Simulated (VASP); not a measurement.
Crystal: VAu.

```
V Au
1.0
     0.00000    2.56156    2.56156
     2.56156    0.00000    2.56156
     2.56156    2.56156    0.00000
V Au
1 1
Direct
  0.00000 0.00000 0.00000
  0.75000 0.75000 0.75000
```

```yaml
Program: VASP 6.6.1
Task: relaxation of cell and atoms
Functional: r2SCAN
Potentials_or_basis: VASP PAW PBE potentials, release 64 (V_sv, Au)
Cutoff: 600 eV
k_mesh: 6 × 6 × 6
Occupations: gaussian, width 0.1 eV
Spin: collinear spin, ferromagnetic start
Starting_moments: "[1.36, 0.0] μB"
```

At the start: pressure 61.5 GPa; volume 16.81 Å³/atom.

Problem. How do energy, volume and symmetry change on relaxing?

Solution. Over 5 steps the energy falls by 973.8 meV/atom and the volume is 23.97 Å³/atom (+42.6 %); space group F-43m (No. 216, to 0.1 Å) before and after; moment 2.20 μB per cell.

Step by step:
| step | energy change (eV) | largest force (eV/Å) | pressure (GPa) | volume (Å³) |
| --- | --- | --- | --- | --- |
| 1 | 0.0000 | 0.0000 | 61.52 | 33.62 |
| 2 | -0.9940 | 0.0000 | -7.87 | 75.81 |
| 3 | -1.9299 | 0.0000 | -2.36 | 50.22 |
| 4 | -1.9423 | 0.0000 | -1.36 | 49.21 |
| 5 | -1.9476 | 0.0000 | 0.18 | 47.95 |

Final structure:
```
CELL_PARAMETERS angstrom
0.00000 2.88346 2.88346
2.88346 0.00000 2.88346
2.88346 2.88346 0.00000
ATOMIC_POSITIONS crystal
V 0.00000 0.00000 0.00000
Au 0.75000 0.75000 0.75000
```

Caveat: the volume moved by over 15 % at a fixed basis, so the end points are rough; the PAW data sets were made with another functional, which shifts forces and pressure a little.

The r2SCAN cell relaxation behind this (2 atoms in its input) took 6.2 min of wall time on one MPI rank of Intel Xeon Platinum 8488C (Sapphire Rapids). The command was `mpirun -np 1 vasp_std > vasp.out`. The host was shared with other jobs, which can slow a run.
